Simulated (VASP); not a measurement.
# SnSe2 (R3m) in VASP: settings compared

Aim: see how the results for SnSe2 move with the level of theory and the settings. Levels: PBE, PBE+D3(BJ), r2SCAN. Tasks: single point.

Everything below comes from runs of VASP 6.6.1. Logs are shortened: lines on timing, memory, paths and dates and some standing lists are left out, and cuts for length are marked.

### 1 The cell of the first run

It takes space group R3m (No. 160, trigonal). Conventional cell: a = 3.790 Å, b = 3.790 Å, c = 18.081 Å, α = 90.00°, β = 90.00°, γ = 120.00°. Sn (site symmetry 3m) has 6 Se at 2.77 to 2.78 Å and 6 Sn at 3.79 Å within 3.8 Å. Within 3.8 Å of Se (site symmetry 3m) lie 3 Sn at 2.78 Å and 10 Se at 3.41 to 3.79 Å. Within 3.8 Å of Se (site symmetry 3m) lie 3 Sn at 2.77 Å and 10 Se at 3.41 to 3.79 Å.

### 2 Single point, PBE

INCAR

```
PREC = Accurate
ENCUT = 500
EDIFF = 1E-6
ISMEAR = -1
SIGMA = 0.2
LREAL = False
LASPH = True
NELM = 120
ALGO = Normal
ISIF = 2
LWAVE = False
LCHARG = False
GGA = PE
NBANDS = 20
GGA_COMPAT = False
```

KPOINTS

```
Automatic mesh
0
Gamma
  6 6 6
```

POSCAR

```
SnSe2
1.0
    1.8950116508      1.0940854867      6.0269119653
   -1.8950116508      1.0940854867      6.0269119653
    0.0000000000     -2.1881709734      6.0269119653
Sn Se
1 2
Direct
   -0.0002292479     -0.0002292479     -0.0002292479
    0.4278747019      0.4278747019      0.4278747019
    0.2390212127      0.2390212127      0.2390212127
```

Potentials or basis: VASP PAW PBE potentials, release 64 (Sn_d, Se).

The run is started by

```bash
$ cat potpaw_PBE.64/Sn_d/POTCAR potpaw_PBE.64/Se/POTCAR > POTCAR
$ mpirun -np 1 vasp_std > vasp.out
```

OUTCAR:

```text
PREC = Accurate
   ENCUT = 500
   EDIFF = 1E-6
   ISMEAR = -1
   LREAL = False
   LASPH = True
   NELM = 120
   ISIF = 2
   GGA = PE

 ion  position               nearest neighbor table
   1  1.000  1.000  1.000-   3 2.77   3 2.77   3 2.77   2 2.78   2 2.78   2 2.78
   2  0.428  0.428  0.428-   1 2.78   1 2.78   1 2.78
   3  0.239  0.239  0.239-   1 2.77   1 2.77   1 2.77

  LATTYP: Found a trigonal (rhomboedric) cell.
 ALAT       =     6.4118452918
 COS(alpha) =     0.8253020959

  Lattice vectors:

 A1 = (   1.8950116508,   1.0940854867,   6.0269119653)
 A2 = (  -1.8950116508,   1.0940854867,   6.0269119653)
 A3 = (   0.0000000000,  -2.1881709734,   6.0269119653)

Analysis of symmetry for initial positions (statically):
=====================================================================
 Subroutine PRICEL returns:
 Original cell was already a primitive cell.

 Routine SETGRP: Setting up the symmetry group for a
 trigonal (rhombohedral) supercell.

 Subroutine GETGRP returns: Found  6 space group operations
 (whereof  6 operations were pure point group operations)
 out of a pool of 12 trial point group operations.

The static configuration has the point symmetry C_3v.

Analysis of symmetry for dynamics (positions and initial velocities):
=====================================================================
 Subroutine PRICEL returns:
 Original cell was already a primitive cell.

 Routine SETGRP: Setting up the symmetry group for a
 trigonal (rhombohedral) supercell.

 Subroutine GETGRP returns: Found  6 space group operations
 (whereof  6 operations were pure point group operations)
 out of a pool of 12 trial point group operations.

The dynamic configuration has the point symmetry C_3v.

 Subroutine INISYM returns: Found  6 space group operations
 (whereof  6 operations are pure point group operations),
 and found     1 'primitive' translations

----------------------------------------------------------------------------------------

                                     Primitive cell

  volume of cell :      74.9738

  direct lattice vectors                    reciprocal lattice vectors
     1.895011651  1.094085487  6.026911965     0.263850621  0.152334227  0.055307483
    -1.895011651  1.094085487  6.026911965    -0.263850621  0.152334227  0.055307483
     0.000000000 -2.188170973  6.026911965     0.000000000 -0.304668454  0.055307483

  length of vectors
     6.411845292  6.411845292  6.411845292     0.309647839  0.309647839  0.309647839

  position of ions in fractional coordinates (direct lattice)
     0.999770752  0.999770752  0.999770752
     0.427874702  0.427874702  0.427874702
     0.239021213  0.239021213  0.239021213

  ion indices of the primitive-cell ions
   primitive index   ion index
                 1           1
                 2           2
                 3           3

----------------------------------------------------------------------------------------

 KPOINTS: Automatic mesh

Automatic generation of k-mesh.
 Grid dimensions read from file:
 generate k-points for:    6    6    6

 Generating k-lattice:

  Cartesian coordinates                     Fractional coordinates (reciprocal lattice)
     0.043975103  0.025389038  0.009217914     0.166666667  0.000000000  0.000000000
    -0.043975103  0.025389038  0.009217914     0.000000000  0.166666667  0.000000000
     0.000000000 -0.050778076  0.009217914     0.000000000  0.000000000  0.166666667

  Length of vectors
     0.051607973  0.051607973  0.051607973

  Shift w.r.t. Gamma in fractional coordinates (k-lattice)
     0.000000000  0.000000000  0.000000000

 Subroutine IBZKPT returns following result:
 ===========================================

 Found     32 irreducible k-points:

 Following reciprocal coordinates:
            Coordinates               Weight
  0.000000  0.000000  0.000000      1.000000
  0.166667 -0.000000  0.000000      6.000000
  0.333333 -0.000000  0.000000      6.000000
  0.500000  0.000000  0.000000      3.000000
  0.166667  0.166667  0.000000      6.000000
  0.333333  0.166667  0.000000     12.000000
[... 16 lines left out ...]
  0.500000  0.500000  0.166667      6.000000
 -0.333333  0.500000  0.166667     12.000000
 [... further k-points ...]
   k-points           NKPTS =     32   k-points in BZ     NKDIM =     32   number of bands    NBANDS=     20
   number of dos      NEDOS =    301   number of ions     NIONS =      3
   total plane-waves  NPLWV = 110592
   dimension x,y,z NGX =    48 NGY =   48 NGZ =   48
   dimension x,y,z NGXF=    96 NGYF=   96 NGZF=   96
   ions per type =               1   2
   NGX,Y,Z   is equivalent  to a cutoff of  12.45, 12.45, 12.45 a.u.
   NGXF,Y,Z  is equivalent  to a cutoff of  24.89, 24.89, 24.89 a.u.
 SYSTEM =  unknown system
   PREC   = accura    normal or accurate (medium, high low for compatibility)
   ISTART =      0    job   : 0-new  1-cont  2-samecut
   ICHARG =      2    charge: 1-file 2-atom 10-const
[... 82 lines left out ...]
     20      13.2372      0.00000

 k-point     3 :       0.3333   -0.0000    0.0000
  band No.  band energies     occupation
      1     -16.6639      2.00000
      2     -16.6169      2.00000
      3     -16.6112      2.00000
      4     -16.5877      2.00000
      5     -16.5619      2.00000
      6      -8.3398      2.00000
[... 12 lines left out ...]
     19      13.1658      0.00000
     20      14.3622      0.00000

 k-point     4 :       0.5000    0.0000    0.0000
  band No.  band energies     occupation
      1     -16.6691      2.00000
      2     -16.6285      2.00000
      3     -16.5981      2.00000
      4     -16.5898      2.00000
      5     -16.5535      2.00000
      6      -7.8823      2.00000
[... 12 lines left out ...]
     19      14.1608      0.00000
     20      15.7099      0.00000

 k-point     5 :       0.1667    0.1667    0.0000
  band No.  band energies     occupation
      1     -16.6542      2.00000
      2     -16.6372      2.00000
      3     -16.5934      2.00000
      4     -16.5835      2.00000
      5     -16.5782      2.00000
      6      -8.9799      2.00000
[... 12 lines left out ...]
     19      13.0276      0.00000
     20      13.4645      0.00000

 k-point     6 :       0.3333    0.1667    0.0000
  band No.  band energies     occupation
      1     -16.6558      2.00000
      2     -16.6235      2.00000
      3     -16.6094      2.00000
      4     -16.5884      2.00000
      5     -16.5659      2.00000
      6      -8.4840      2.00000
[... 12 lines left out ...]
     19      12.7587      0.00000
     20      13.1844      0.00000

 k-point     7 :       0.5000    0.1667    0.0000
  band No.  band energies     occupation
      1     -16.6566      2.00000
      2     -16.6239      2.00000
      3     -16.6092      2.00000
      4     -16.5945      2.00000
      5     -16.5551      2.00000
      6      -7.8607      2.00000
[... 12 lines left out ...]
     19      13.7034      0.00000
     20      14.0905      0.00000
[... 277 lines left out ...]
 k-point    20 :       0.5000    0.3333    0.1667
  band No.  band energies     occupation
      1     -16.6557      2.00000
      2     -16.6235      2.00000
      3     -16.6095      2.00000
      4     -16.5884      2.00000
      5     -16.5658      2.00000
      6      -8.3044      2.00000
[... 12 lines left out ...]
     19      12.5327      0.00000
     20      13.6569      0.00000

 k-point    21 :      -0.3333    0.3333    0.1667
  band No.  band energies     occupation
      1     -16.6566      2.00000
      2     -16.6240      2.00000
      3     -16.6092      2.00000
      4     -16.5944      2.00000
      5     -16.5551      2.00000
      6      -7.7448      2.00000
[... 12 lines left out ...]
     19      13.6099      0.00000
     20      14.1982      0.00000

 k-point    22 :      -0.1667    0.3333    0.1667
  band No.  band energies     occupation
      1     -16.6566      2.00000
      2     -16.6239      2.00000
      3     -16.6092      2.00000
      4     -16.5944      2.00000
      5     -16.5551      2.00000
      6      -7.8732      2.00000
[... 12 lines left out ...]
     19      13.1876      0.00000
     20      14.9910      0.00000

 k-point    23 :       0.5000    0.5000    0.1667
  band No.  band energies     occupation
      1     -16.6639      2.00000
      2     -16.6171      2.00000
      3     -16.6112      2.00000
      4     -16.5877      2.00000
      5     -16.5618      2.00000
      6      -8.0487      2.00000
[... 12 lines left out ...]
     19      12.9368      0.00000
     20      14.5175      0.00000

 k-point    24 :      -0.3333    0.5000    0.1667
  band No.  band energies     occupation
      1     -16.6566      2.00000
      2     -16.6241      2.00000
      3     -16.6092      2.00000
      4     -16.5944      2.00000
      5     -16.5550      2.00000
      6      -7.6736      2.00000
[... 12 lines left out ...]
     19      13.0434      0.00000
     20      14.2876      0.00000

 [... further k-points ...]

------------------------ aborting loop because EDIFF is reached ----------------------------------------

  FORCE on cell =-STRESS in cart. coord.  units (eV):
  Direction    XX          YY          ZZ          XY          YZ          ZX
  --------------------------------------------------------------------------------------
  -------------------------------------------------------------------------------------
  Total        1.6405640      1.6405640      1.2242287      0.0000000      0.0000000     -0.0000000
  in kB       35.0585957     35.0585957     26.1615763      0.0000000      0.0000000     -0.0000000
  external PRESSURE =      32.0929225 kB  Pullay stress =       0.0000000 kB

 VOLUME and BASIS-vectors are now :
 -----------------------------------------------------------------------------
  energy-cutoff  :      500.00
  volume of cell :       74.97
      direct lattice vectors                 reciprocal lattice vectors
     1.895011651  1.094085487  6.026911965     0.263850621  0.152334227  0.055307483
    -1.895011651  1.094085487  6.026911965    -0.263850621  0.152334227  0.055307483
     0.000000000 -2.188170973  6.026911965     0.000000000 -0.304668454  0.055307483

 POSITION                                       TOTAL-FORCE (eV/Angst)
 -----------------------------------------------------------------------------------
      0.00000      0.00000     18.07659         0.000000     -0.000000     -0.002875
      0.00000      0.00000      7.73629         0.000000      0.000000      0.413008
      0.00000      0.00000      4.32168         0.000000      0.000000     -0.410133
 -----------------------------------------------------------------------------------
    total drift:                               -0.000000     -0.000000      0.000368

  FREE ENERGIE OF THE ION-ELECTRON SYSTEM (eV)
  ---------------------------------------------------
  free  energy   TOTEN  =       -11.2186280979 eV

  energy  without entropy=      -11.0479347333  energy(sigma->0) =      -11.13328142
```

Run time: 85 s. Hardware: 1 thread of Intel Xeon (Emerald Rapids), shared host; peak memory 0.33 GiB.

What came out:

- Free energy: -11.2186 eV
- Pressure: 3.2 GPa
- Largest force: 0.413 eV/Å
- Band gap on the k mesh: zero (bands 13 and 14 overlap by 0.67 eV)

Forces in eV/Å, atoms in the order of the input:
```
Sn   0.000  0.000 -0.003
Se   0.000  0.000  0.413
Se   0.000  0.000 -0.410
```

Caveat: the cell stands under pressure; semilocal functionals underestimate gaps, and a narrow one can read as zero; spin-orbit coupling is left out, which moves the levels of the heavy elements.

### 3 Single point, PBE+D3(BJ)

INCAR: that of step 2 with these lines changed.

```diff
@@ -4,3 +4,3 @@
 ISMEAR = -1
-SIGMA = 0.2
+SIGMA = 0.02
 LREAL = False
@@ -13,2 +13,3 @@
 GGA = PE
+IVDW = 12
 NBANDS = 20
```

KPOINTS

```
regular mesh
0
Gamma
  6 6 6
```

POSCAR is that of step 2.

Potentials or basis: VASP PAW PBE potentials, release 64 (Sn_d, Se).

The run is started by

```bash
$ cat potpaw_PBE.64/Sn_d/POTCAR potpaw_PBE.64/Se/POTCAR > POTCAR
$ mpirun -np 1 vasp_std > vasp.out
```

Wall time 68 s (1 thread of Intel Xeon 8481C, shared host); peak memory 0.34 GiB.

The run converged. Its results:

* Free energy: -12.2548 eV
* Pressure: 0.3 GPa
* Largest force: 0.337 eV/Å
* Band gap on the k mesh: zero (bands 13 and 14 overlap by 0.68 eV)
* Dispersion energy per atom: -0.371 eV

Forces on the atoms (eV/Å):
```
Sn   0.000  0.000 -0.009
Se   0.000  0.000  0.337
Se   0.000  0.000 -0.328
```

Stress tensor (GPa, compression positive):
```
 0.78  0.00  0.00
 0.00  0.78  0.00
 0.00  0.00 -0.55
```

Levels at points of the mesh, in eV from the Fermi level:
```
           k point  band 11  band 12  band 13  band 14  band 15  band 16
(0.00, 0.00, 0.00)    -0.69    -0.64    -0.64    -0.45     3.89     3.89
(0.50, 0.00, 0.00)    -2.44    -1.54    -1.50     0.34     1.82     4.01
(0.50, 0.50, 0.00)    -2.89    -1.75    -0.67     0.60     2.50     3.84
(0.50, 0.50, 0.50)    -1.38    -0.18    -0.18     1.38     3.26     3.73
```

Caveat: semilocal functionals underestimate gaps, and a narrow one can read as zero; spin-orbit coupling is left out, which moves the levels of the heavy elements.

### 4 Single point, PBE

INCAR

```
SYSTEM = SnSe2
PREC     = Accurate       ! precision mode
ENCUT    = 500            ! plane-wave cutoff, eV
EDIFF    = 1E-6           ! SCF threshold, eV
ISMEAR   = 0              ! smearing method
SIGMA    = 0.001          ! smearing width, eV
LREAL    = .False.        ! projectors in reciprocal space
LASPH    = .True.         ! aspherical terms in the spheres
NELM     = 120            ! most SCF steps
ALGO     = Normal         ! electronic algorithm
ISIF     = 2              ! what is computed and relaxed
LWAVE    = .False.        ! write WAVECAR
LCHARG   = .True.         ! write CHGCAR
GGA      = PE             ! functional
LELF     = .True.         ! ELF
LVHAR    = .True.       
NBANDS   = 20             ! bands
GGA_COMPAT= .False.
```

KPOINTS

```
regular mesh
0
Gamma
  6 6 6
  0 0 0
```

POSCAR is that of step 3.

The run is started by

```bash
$ cat potpaw_PBE.64/Sn_d/POTCAR potpaw_PBE.64/Se/POTCAR > POTCAR
$ mpirun -np 1 vasp_std > vasp.out
```

It took 82 s on 1 thread of Intel Xeon 8481C, shared host; peak memory 0.33 GiB.

The run converged. Its results:

| Item | Value |
| --- | --- |
| Free energy | -11.1403 eV |
| Pressure | 2.8 GPa |
| Largest force | 0.341 eV/Å |
| Band gap on the k mesh | zero (bands 13 and 14 overlap by 0.68 eV) |

Forces in eV/Å, atoms in the order of the input:
```
Sn   0.000  0.000 -0.009
Se   0.000  0.000  0.341
Se   0.000  0.000 -0.332
```

Stress tensor (GPa, compression positive):
```
3.30 0.00 0.00
0.00 3.30 0.00
0.00 0.00 1.79
```

Levels at points of the mesh, in eV from the Fermi level:
```tsv
k point	band 10	band 11	band 12	band 13	band 14	band 15	band 16	band 17
(0.00, 0.00, 0.00)	-1.05	-0.68	-0.63	-0.63	-0.44	3.91	3.91	4.12
(0.50, 0.00, 0.00)	-3.78	-2.43	-1.53	-1.49	0.35	1.83	4.02	5.21
(0.50, 0.50, 0.00)	-3.67	-2.88	-1.75	-0.66	0.61	2.51	3.85	4.01
(0.50, 0.50, 0.50)	-1.37	-1.37	-0.17	-0.17	1.39	3.27	3.74	3.74
```

Caveat: semilocal functionals underestimate gaps, and a narrow one can read as zero; spin-orbit coupling is left out, which moves the levels of the heavy elements.

### 5 Single point, PBE

INCAR

```
SYSTEM = SnSe2
PREC = Accurate ; ENCUT = 500
EDIFF = 1E-6 ; ISMEAR = 1
SIGMA = 0.001 ; LREAL = .FALSE.
LASPH = .TRUE. ; NELM = 120
ALGO = Normal ; ISIF = 2
LWAVE = .FALSE. ; LCHARG = .FALSE.
GGA = PE ; NBANDS = 20
GGA_COMPAT = .FALSE.
```

KPOINTS

```
Automatic mesh
0
G
  6 6 6
  0 0 0
```

POSCAR is that of step 4.

The run is started by

```bash
$ cat potpaw_PBE.64/Sn_d/POTCAR potpaw_PBE.64/Se/POTCAR > POTCAR
$ mpirun -np 1 vasp_std > vasp.out
```

It took 88 s on 1 thread of Intel Xeon 8481C, shared host; peak memory 0.33 GiB.

Results (log left out):

| Property | Result |
| --- | --- |
| Free energy | -11.1403 eV |
| Pressure | 2.8 GPa |
| Largest force | 0.341 eV/Å |
| Band gap on the k mesh | zero (bands 13 and 14 overlap by 0.68 eV) |

Forces on the atoms (eV/Å):
```
Sn   0.000  0.000 -0.009
Se   0.000  0.000  0.341
Se   0.000  0.000 -0.332
```

Stress tensor (GPa, compression positive):
```
3.30 0.00 0.00
0.00 3.30 0.00
0.00 0.00 1.79
```

Levels at points of the mesh, in eV from the Fermi level:
```csv
k point,band 10,band 11,band 12,band 13,band 14,band 15,band 16,band 17
"(0.00, 0.00, 0.00)",-1.05,-0.68,-0.63,-0.63,-0.44,3.91,3.91,4.12
"(0.50, 0.00, 0.00)",-3.78,-2.43,-1.53,-1.49,0.35,1.83,4.02,5.21
"(0.50, 0.50, 0.00)",-3.67,-2.88,-1.75,-0.66,0.61,2.51,3.85,4.01
"(0.50, 0.50, 0.50)",-1.37,-1.37,-0.17,-0.17,1.39,3.27,3.74,3.74
```

Caveat: semilocal functionals underestimate gaps, and a narrow one can read as zero; spin-orbit coupling is left out, which moves the levels of the heavy elements.

### 6 Single point, r2SCAN

POSCAR is that of step 5.

INCAR.step1

```
PREC = Accurate ; ENCUT = 550
ISMEAR = -1 ; SIGMA = 0.02
LREAL = False ; LASPH = True
NELM = 120 ; NBANDS = 20
GGA = PE ; ALGO = Normal
EDIFF = 1E-5 ; LWAVE = True
LCHARG = False ; GGA_COMPAT = False
```

INCAR.step2

```
PREC = Accurate ; ENCUT = 550
EDIFF = 1E-6 ; ISMEAR = -1
SIGMA = 0.02 ; LREAL = False
LASPH = True ; NELM = 120
ALGO = Normal ; ISIF = 2
LWAVE = False ; LCHARG = False
METAGGA = R2SCAN ; LMIXTAU = True
NBANDS = 20 ; ISTART = 1
GGA_COMPAT = False
```

KPOINTS

```
Automatic mesh
0
Gamma
  6 6 6
```

Potentials or basis: VASP PAW PBE potentials, release 64 (Sn_d, Se).

The run is started by

```bash
$ cat potpaw_PBE.64/Sn_d/POTCAR potpaw_PBE.64/Se/POTCAR > POTCAR
$ cp INCAR.step1 INCAR
$ mpirun -np 1 vasp_std > vasp.out
$ cp INCAR.step2 INCAR
$ mpirun -np 1 vasp_std > vasp.out
```

Wall time 4.7 min (1 thread of Intel Xeon 8481C, shared host); peak memory 0.41 GiB.

It converged, with:

* Free energy: -53.7829 eV
* Pressure: 1.1 GPa
* Largest force: 0.051 eV/Å
* Band gap on the k mesh: zero (bands 13 and 14 overlap by 0.37 eV)

Forces in eV/Å, atoms in the order of the input:
```
Sn   0.000  0.000  0.005
Se   0.000  0.000 -0.051
Se   0.000  0.000  0.045
```

Stress tensor (GPa, compression positive):
```
1.19 0.00 0.00
0.00 1.19 0.00
0.00 0.00 0.79
```

Levels at points of the mesh, in eV from the Fermi level:
```csv
k point,band 11,band 12,band 13,band 14,band 15,band 16
"(0.00, 0.00, 0.00)",-0.77,-0.77,-0.76,-0.22,4.11,4.11
"(0.50, 0.00, 0.00)",-2.65,-1.69,-1.52,0.37,2.06,4.32
"(0.50, 0.50, 0.00)",-3.11,-1.85,-0.81,0.70,2.74,4.15
"(0.50, 0.50, 0.50)",-1.55,-0.30,-0.30,1.58,3.73,3.94
```

Caveat: semilocal functionals underestimate gaps, and a narrow one can read as zero; the PAW data sets were made with another functional, which shifts forces and pressure a little; spin-orbit coupling is left out, which moves the levels of the heavy elements.

### 7 Summary

| level | cutoff (eV) | smearing | gap on the mesh (eV) | pressure (GPa) | largest force (eV/Å) |
| --- | --- | --- | --- | --- | --- |
| PBE | 500 | fermi-dirac 0.2 eV | none | 3.2 | 0.41 |
| PBE+D3(BJ) | 500 | fermi-dirac 0.02 eV | none | 0.3 | 0.34 |
| PBE | 500 | gaussian 0.001 eV | none | 2.8 | 0.34 |
| PBE | 500 | methfessel-paxton 0.001 eV | none | 2.8 | 0.34 |
| r2SCAN | 550 | fermi-dirac 0.02 eV | none | 1.1 | 0.05 |

Alike in all rows: task single point; potentials or basis VASP PAW PBE potentials, release 64 (Sn_d, Se); no spin polarisation; cell as given; k mesh 6 × 6 × 6.

The pressure there spans 0.3 GPa (PBE+D3(BJ)) to 3.2 GPa (PBE); a positive pressure means that this level wants a larger cell, a negative one a smaller.

Caveats: semilocal functionals underestimate gaps, and a narrow one can read as zero; spin-orbit coupling is left out, which moves the levels of the heavy elements; the cell stands under pressure (at least some runs); the PAW data sets were made with another functional, which shifts forces and pressure a little (at least some runs).

Total energies depend on the potentials used, so only differences within one code and one set of settings carry meaning.
